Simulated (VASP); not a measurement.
# Cd in VASP: a series of runs

The runs below take Cd through relaxation of cell and atoms, single point, with PBE.

All numbers are computed with VASP 6.6.1; they aren't measurements. Logs are shortened: lines on timing, memory, paths and dates and some standing lists are left out, and cuts for length are marked.

### Step 1. The cell of the first run

It takes space group Fmmm (No. 69, orthorhombic). Conventional cell: a = 2.885 Å, b = 5.616 Å, c = 5.914 Å, α = 90.00°, β = 90.00°, γ = 90.00°. Within 3.8 Å of Cd (site symmetry mmm) lie 10 Cd at 2.88 to 3.29 Å.

### Step 2. Relaxation of cell and atoms, PBE

Contents of INCAR:

```
SYSTEM = Cd
PREC = Accurate
ENCUT = 600
EDIFF = 1E-6
ISMEAR = 0
SIGMA = 0.1
LREAL = .False.
LASPH = .True.
NELM = 80
ALGO = Fast
ISIF = 3
LWAVE = .False.
LCHARG = .False.
GGA = PE
IBRION = 2
NSW = 100
EDIFFG = -0.01
```

Contents of KPOINTS:

```
regular mesh
0
Gamma
  24 24 24
  0 0 0
```

Contents of POSCAR:

```
Cd
1.0
    0.0000000000      2.8078054806      2.9571940416
    1.4424089514      0.0000000000      2.9571940416
    1.4424089514      2.8078054806      0.0000000000
Cd
1
Direct
    0.5000000000      0.5000000000      0.5000000000
```

Potentials or basis: VASP PAW PBE potentials, release 64 (Cd).

Launch:

```console
$ cat potpaw_PBE.64/Cd/POTCAR > POTCAR
$ mpirun -np 1 vasp_std > vasp.out
```

OUTCAR:

```text
SYSTEM = Cd
   PREC = Accurate
   ENCUT = 600
   EDIFF = 1E-6
   ISMEAR = 0
   LREAL = .False.
   LASPH = .True.
   NELM = 80
   ISIF = 3
   GGA = PE
   IBRION = 2
   NSW = 100
   EDIFFG = -0.01

 ion  position               nearest neighbor table
   1  0.500  0.500  0.500-

  LATTYP: Found a face centered orthorhombic cell.
 ALAT       =     2.8848179028
 B/A-ratio  =     1.9466084690
 C/A-ratio  =     2.0501772668

  Lattice vectors:

 A1 = (   0.0000000000,   2.8078054806,   2.9571940416)
 A2 = (   1.4424089514,   0.0000000000,   2.9571940416)
 A3 = (   1.4424089514,   2.8078054806,   0.0000000000)

Analysis of symmetry for initial positions (statically):
=====================================================================
 Subroutine PRICEL returns:
 Original cell was already a primitive cell.

 Routine SETGRP: Setting up the symmetry group for a
 face centered orthorhombic supercell.

 Subroutine GETGRP returns: Found  8 space group operations
 (whereof  8 operations were pure point group operations)
 out of a pool of  8 trial point group operations.

The static configuration has the point symmetry D_2h.

Analysis of symmetry for dynamics (positions and initial velocities):
=====================================================================
 Subroutine PRICEL returns:
 Original cell was already a primitive cell.

 Routine SETGRP: Setting up the symmetry group for a
 face centered orthorhombic supercell.

 Subroutine GETGRP returns: Found  8 space group operations
 (whereof  8 operations were pure point group operations)
 out of a pool of  8 trial point group operations.

The dynamic configuration has the point symmetry D_2h.

 Subroutine INISYM returns: Found  8 space group operations
 (whereof  8 operations are pure point group operations),
 and found     1 'primitive' translations

----------------------------------------------------------------------------------------

                                     Primitive cell

  volume of cell :      23.9533

  direct lattice vectors                    reciprocal lattice vectors
     0.000000000  2.807805481  2.957194042    -0.346642330  0.178075014  0.169079199
     1.442408951  0.000000000  2.957194042     0.346642330 -0.178075014  0.169079199
     1.442408951  2.807805481  0.000000000     0.346642330  0.178075014 -0.169079199

  length of vectors
     4.077838670  3.290218865  3.156630355     0.424805121  0.424805121  0.424805121
[... 111 lines left out ...]
 non-spin polarized calculation
 RMM-DIIS sequential band-by-band and
 Gauss-broadening in eV      SIGMA  =   0.10
  energy-cutoff  :      600.00
  volume of cell :       23.95
 maximum number of plane-waves:       820
 NGX is ok and might be reduce to    36

--------------------------------------- Ionic step        1  -------------------------------------------

 number of electron      12.0000001 magnetization

 Free energy of the ion-electron system (eV)
  ---------------------------------------------------
  ext. energy  EPLUGINS =         0.00000000
  ---------------------------------------------------
  free energy    TOTEN  =        -0.73897601 eV

  energy without entropy =       -0.73725412  energy(sigma->0) =       -0.73811506

------------------------ aborting loop because EDIFF is reached ----------------------------------------

  FORCE on cell =-STRESS in cart. coord.  units (eV):
  Direction    XX          YY          ZZ          XY          YZ          ZX
  --------------------------------------------------------------------------------------
  -------------------------------------------------------------------------------------
  Total        0.2947750     -0.1187714     -0.2003846      0.0000000      0.0000000      0.0000000
  in kB       19.7167815     -7.9443290    -13.4032338      0.0000000      0.0000000      0.0000000
  external PRESSURE =      -0.5435938 kB  Pullay stress =       0.0000000 kB
[... 86 lines left out ...]
  FREE ENERGIE OF THE ION-ELECTRON SYSTEM (eV)
  ---------------------------------------------------
  free  energy   TOTEN  =        -0.7447095036 eV

  energy  without entropy=       -0.7429489094  energy(sigma->0) =       -0.74382921

[... ionic steps 4 to 17 ...]

--------------------------------------- Ionic step       18  -------------------------------------------

 number of electron      12.0000003 magnetization

------------------------ aborting loop because EDIFF is reached ----------------------------------------
[... 65 lines left out ...]
--------------------------------------- Ionic step       20  -------------------------------------------

 number of electron      12.0000003 magnetization

 Free energy of the ion-electron system (eV)
  ---------------------------------------------------
  ext. energy  EPLUGINS =         0.00000000
  ---------------------------------------------------
  free energy    TOTEN  =        -0.74665913 eV

  energy without entropy =       -0.74513180  energy(sigma->0) =       -0.74589547

 E-fermi :   2.3450     XC(G=0): -10.6083

 val. band max:        2.3370836968   @ k =  -0.2500   0.0417   0.2917
 cond. band min:       2.3524275620   @ k =  -0.1250   0.2917   0.2083
 fundamental gap:      0.0153438652
 Fermi energy:         2.3449783404

 k-point     1 :       0.0000    0.0000    0.0000
  band No.  band energies     occupation
      1      -6.9974      2.00000
      2      -6.8295      2.00000
      3      -6.3490      2.00000
      4      -6.3482      2.00000
      5      -6.0334      2.00000
      6      -5.9113      2.00000
      7      13.4958      0.00000
      8      13.5045      0.00000
      9      17.2461      0.00000
     10      17.7679      0.00000
[... 287 lines left out ...]
 k-point    24 :       0.4583    0.0417    0.0000
  band No.  band energies     occupation
      1      -7.0931      2.00000
      2      -7.0657      2.00000
      3      -6.2474      2.00000
      4      -5.9313      2.00000
      5      -5.7999      2.00000
      6      -0.1402      2.00000
      7       4.3773      0.00000
      8       9.9344      0.00000
      9      10.8753      0.00000
     10      14.6911      0.00000

 [... further k-points ...]

------------------------ aborting loop because EDIFF is reached ----------------------------------------

  FORCE on cell =-STRESS in cart. coord.  units (eV):
  Direction    XX          YY          ZZ          XY          YZ          ZX
  --------------------------------------------------------------------------------------
  -------------------------------------------------------------------------------------
  Total       -0.0040905     -0.0008357      0.0020384      0.0000000      0.0000000      0.0000000
  in kB       -0.2805185     -0.0573093      0.1397887      0.0000000      0.0000000      0.0000000
  external PRESSURE =      -0.0660130 kB  Pullay stress =       0.0000000 kB
[... 16 lines left out ...]
  FREE ENERGIE OF THE ION-ELECTRON SYSTEM (eV)
  ---------------------------------------------------
  free  energy   TOTEN  =        -0.7466591341 eV

  energy  without entropy=       -0.7451318020  energy(sigma->0) =       -0.74589547

 reached required accuracy - stopping structural energy minimisation
```

CONTCAR:

```text
Cd
   1.00000000000000
     0.0000000000000006    2.8122819410114839    2.8116564710881580
     1.4773138112296058    0.0000000000000000    2.8116564710881580
     1.4773138112296065    2.8122819410114839    0.0000000000000000
  Cd
     1
Direct
     0.5000000000000000    0.5000000000000000    0.5000000000000000

  0.00000000E+00  0.00000000E+00  0.00000000E+00
```

Wall time 35 min (1 thread of Intel Xeon 6975P-C (Granite Rapids), shared host); peak memory 0.79 GiB.

What came out:

* Free energy: -0.7467 eV
* Relaxed volume: 23.36 Å³/atom
* Relaxed cell: a = 3.977 Å, b = 3.176 Å, c = 3.177 Å, α = 77.51°, β = 51.24°, γ = 51.25°
* Space group after relaxing (to 0.1 Å): I4/mmm (No. 139)
* Energy gained by relaxing: 7.7 meV/atom
* Ionic steps: 20
* Pressure after relaxing: 0.0 GPa
* Band gap on the k mesh: zero (bands 6 and 7 overlap by 5.47 eV)

Step by step:
| step | energy change (eV) | largest force (eV/Å) | pressure (GPa) | volume (Å³) |
| --- | --- | --- | --- | --- |
| 1 | 0.0000 | 0.0000 | -0.05 | 23.95 |
| 2 | -0.0047 | 0.0000 | -0.50 | 23.92 |
| 3 | -0.0057 | 0.0000 | -0.70 | 23.89 |
| 4 | -0.0058 | 0.0000 | -0.73 | 23.89 |
| 5 | -0.0070 | 0.0000 | -0.03 | 23.45 |
| 6 | -0.0070 | 0.0000 | 0.03 | 23.40 |
| 7 | -0.0070 | 0.0000 | 0.06 | 23.38 |
| 8 | -0.0071 | 0.0000 | 0.04 | 23.37 |
| 9 | -0.0073 | 0.0000 | 0.07 | 23.35 |
| 10 | -0.0073 | 0.0000 | -0.05 | 23.31 |
| 11 | -0.0074 | 0.0000 | -0.06 | 23.34 |
| 12 | -0.0075 | 0.0000 | 0.10 | 23.31 |
| 13 | -0.0075 | 0.0000 | 0.20 | 23.27 |
| 14 | -0.0076 | 0.0000 | 0.03 | 23.31 |
| 15 | -0.0076 | 0.0000 | 0.04 | 23.32 |
| 16 | -0.0076 | 0.0000 | -0.03 | 23.36 |
| 17 | -0.0076 | 0.0000 | 0.06 | 23.34 |
| 18 | -0.0076 | 0.0000 | 0.02 | 23.35 |
| 19 | -0.0077 | 0.0000 | 0.04 | 23.35 |
| 20 | -0.0077 | 0.0000 | -0.01 | 23.36 |

Final structure:
```
Cd
1.0
     0.00000    2.81228    2.81166
     1.47731    0.00000    2.81166
     1.47731    2.81228    0.00000
Cd
1
Direct
  0.50000 0.50000 0.50000
```

### Step 3. Single point, PBE

This run uses another cell than the first one, of 23.33 Å³/atom.

Contents of INCAR:

```
SYSTEM = Cd
ALGO = Fast ; EDIFF = 1E-6
ENCUT = 520 ; GGA = PE
ISIF = 2 ; ISMEAR = 0
LASPH = .True. ; LCHARG = .True.
LELF = .True. ; LREAL = .False.
LVHAR = .True. ; LWAVE = .False.
NBANDS = 12 ; NELM = 100
PREC = Accurate ; SIGMA = 0.1
```

Contents of KPOINTS:

```
k-points
0
Gamma
  20 20 22
  0 0 0
```

Contents of POSCAR:

```
Cd
1.0
    2.4790007118     -1.9850234832     -0.1593002464
    2.4790007118      1.9850234832     -0.1593002464
   -1.5957760867      0.0000000000      2.4728050902
Cd
1
Direct
    0.5000000000      0.5000000000      0.5000000000
```

Potentials or basis: VASP PAW PBE potentials, release 64 (Cd).

Launch:

```console
$ cat potpaw_PBE.64/Cd/POTCAR > POTCAR
$ mpirun -np 1 vasp_std > vasp.out
```

OUTCAR:

```text
SYSTEM = Cd
   EDIFF = 1E-6
   ENCUT = 520
   GGA = PE
   ISIF = 2
   ISMEAR = 0
   LASPH = .True.
   LREAL = .False.
   NELM = 100
   PREC = Accurate

 ion  position               nearest neighbor table
   1  0.500  0.500  0.500-

  Warning from LATTYP: Got some problem with cell dimensions!
  Tried to take original basis but could not verify dimensions!
  LATTYP: Found a base centered monoclinic cell.
 ALAT       =     4.9527327409
 B/A-ratio  =     0.8015871589
 C/A-ratio  =     0.5942180002
 COS(beta)  =    -0.5915814098

  Lattice vectors:

 A1 = (  -0.8832246251,   1.9850234832,  -2.3135048438)
 A2 = (  -0.8832246251,  -1.9850234832,  -2.3135048438)
 A3 = (  -1.5957760867,   0.0000000000,   2.4728050902)

Analysis of symmetry for initial positions (statically):
=====================================================================
 Subroutine PRICEL returns:
 Original cell was already a primitive cell.

 Routine SETGRP: Setting up the symmetry group for a
 base centered monoclinic supercell.

 Subroutine GETGRP returns: Found  4 space group operations
 (whereof  4 operations were pure point group operations)
 out of a pool of  4 trial point group operations.

The static configuration has the point symmetry C_2h.

Analysis of symmetry for dynamics (positions and initial velocities):
=====================================================================
 Subroutine PRICEL returns:
 Original cell was already a primitive cell.

 Routine SETGRP: Setting up the symmetry group for a
 base centered monoclinic supercell.

 Subroutine GETGRP returns: Found  4 space group operations
 (whereof  4 operations were pure point group operations)
 out of a pool of  4 trial point group operations.

[... 120 lines left out ...]
  Fermi-wavevector in a.u.,A,eV,Ry     =   1.311734  2.478818 23.410811  1.720646
  Thomas-Fermi vector in A             =   2.442175
   LORBIT       =      0    0 simple, 1 ext, 2 COOP (PROOUT), +10 PAW based schemes
   GGA     = PE    functional components
   LHFCALC =     F    Hartree Fock is set to
   AEXX    =    0.0000 exact exchange contribution
   IVDW    =     0    specifies the selected vdW correction
   LEPSILON=     F    determine dielectric tensor
   LRPA    =     F    only Hartree local field effects (RPA)
 non-spin polarized calculation
 RMM-DIIS sequential band-by-band and
 Gauss-broadening in eV      SIGMA  =   0.10
  energy-cutoff  :      520.00
  volume of cell :       23.33
 maximum number of plane-waves:       654
   NGX = 11   NGY = 11   NGZ = 11

 number of electron      12.0000000 magnetization

 Free energy of the ion-electron system (eV)
  ---------------------------------------------------
  ext. energy  EPLUGINS =         0.00000000
  ---------------------------------------------------
  free energy    TOTEN  =        -0.74745744 eV

  energy without entropy =       -0.74595961  energy(sigma->0) =       -0.74670853

 E-fermi :   2.3548     XC(G=0): -10.6147

 val. band max:        2.3485256176   @ k =   0.3500   0.0000   0.2727
 cond. band min:       2.3594971119   @ k =  -0.2500   0.3000   0.4091
 fundamental gap:      0.0109714943
 Fermi energy:         2.3547735687

 k-point     1 :       0.0000    0.0000    0.0000
  band No.  band energies     occupation
      1      -6.9957      2.00000
      2      -6.8452      2.00000
      3      -6.3350      2.00000
      4      -6.3299      2.00000
      5      -6.0261      2.00000
      6      -5.9098      2.00000
      7      13.4523      0.00000
      8      13.4529      0.00000
      9      17.2080      0.00000
     10      17.7369      0.00000
     11      20.7650      0.00000
     12      20.8774      0.00000
[... 331 lines left out ...]
 k-point    24 :      -0.3500    0.0500    0.0000
  band No.  band energies     occupation
      1      -7.1297      2.00000
      2      -6.7002      2.00000
      3      -6.3995      2.00000
      4      -6.2569      2.00000
      5      -5.9170      2.00000
      6      -3.0361      2.00000
      7       3.6405      0.00000
      8      15.3344      0.00000
      9      16.7712      0.00000
     10      17.3099      0.00000
     11      18.9604      0.00000
     12      20.6275      0.00000

 [... further k-points ...]

------------------------ aborting loop because EDIFF is reached ----------------------------------------

  FORCE on cell =-STRESS in cart. coord.  units (eV):
  Direction    XX          YY          ZZ          XY          YZ          ZX
  --------------------------------------------------------------------------------------
  -------------------------------------------------------------------------------------
  Total        0.0410871      0.0412994      0.0538503      0.0000000      0.0000000     -0.0128265
  in kB        2.8219411      2.8365195      3.6985369      0.0000000      0.0000000     -0.8809483
  external PRESSURE =       3.1189992 kB  Pullay stress =       0.0000000 kB

 VOLUME and BASIS-vectors are now :
 -----------------------------------------------------------------------------
  energy-cutoff  :      520.00
  volume of cell :       23.33
      direct lattice vectors                 reciprocal lattice vectors
     2.479000712 -1.985023483 -0.159300246     0.210420048 -0.251886189  0.135790436
     2.479000712  1.985023483 -0.159300246     0.210420048  0.251886189  0.135790436
    -1.595776087  0.000000000  2.472805090     0.027110884  0.000000000  0.421894513

 POSITION                                       TOTAL-FORCE (eV/Angst)
 -----------------------------------------------------------------------------------
      1.68111      0.00000      1.07710         0.000000      0.000000      0.000000
 -----------------------------------------------------------------------------------
    total drift:                                0.000000     -0.000000     -0.000000

  FREE ENERGIE OF THE ION-ELECTRON SYSTEM (eV)
  ---------------------------------------------------
  free  energy   TOTEN  =        -0.7474574406 eV

  energy  without entropy=       -0.7459596144  energy(sigma->0) =       -0.74670853
```

OSZICAR:

```text
N       E                     dE             d eps       ncg     rms          rms(c)
DAV:   1     0.722339370444E+02    0.72234E+02   -0.66657E+03 56200   0.981E+02
DAV:   2     0.559977057625E+00   -0.71674E+02   -0.68470E+02 61572   0.241E+02
DAV:   3    -0.787049900337E+00   -0.13470E+01   -0.13463E+01 64852   0.369E+01
DAV:   4    -0.788771017522E+00   -0.17211E-02   -0.17211E-02 61220   0.130E+00
DAV:   5    -0.788775425255E+00   -0.44077E-05   -0.44081E-05 64892   0.653E-02    0.262E+00
RMM:   6    -0.748510131745E+00    0.40265E-01   -0.77457E-02 56446   0.292E+00    0.215E+00
RMM:   7    -0.747082508717E+00    0.14276E-02   -0.64788E-03 58314   0.745E-01    0.111E+00
RMM:   8    -0.747416265737E+00   -0.33376E-03   -0.17490E-03 58804   0.604E-01    0.804E-02
RMM:   9    -0.747447479692E+00   -0.31214E-04   -0.75149E-05 62080   0.986E-02    0.368E-02
RMM:  10    -0.747457995190E+00   -0.10515E-04   -0.28466E-05 60720   0.766E-02    0.985E-03
RMM:  11    -0.747457440567E+00    0.55462E-06   -0.27427E-06 55757   0.174E-02
   1 F= -.74745744E+00 E0= -.74670853E+00  d E =-.149783E-02
```

It took 4.2 min on 1 thread of Intel Xeon Platinum 8259CL at 2.50GHz (Skylake/Cascade Lake), shared host; peak memory 0.68 GiB.

Results:

* Free energy: -0.7475 eV
* Pressure: 0.3 GPa
* Band gap on the k mesh: zero (bands 6 and 7 overlap by 5.03 eV)
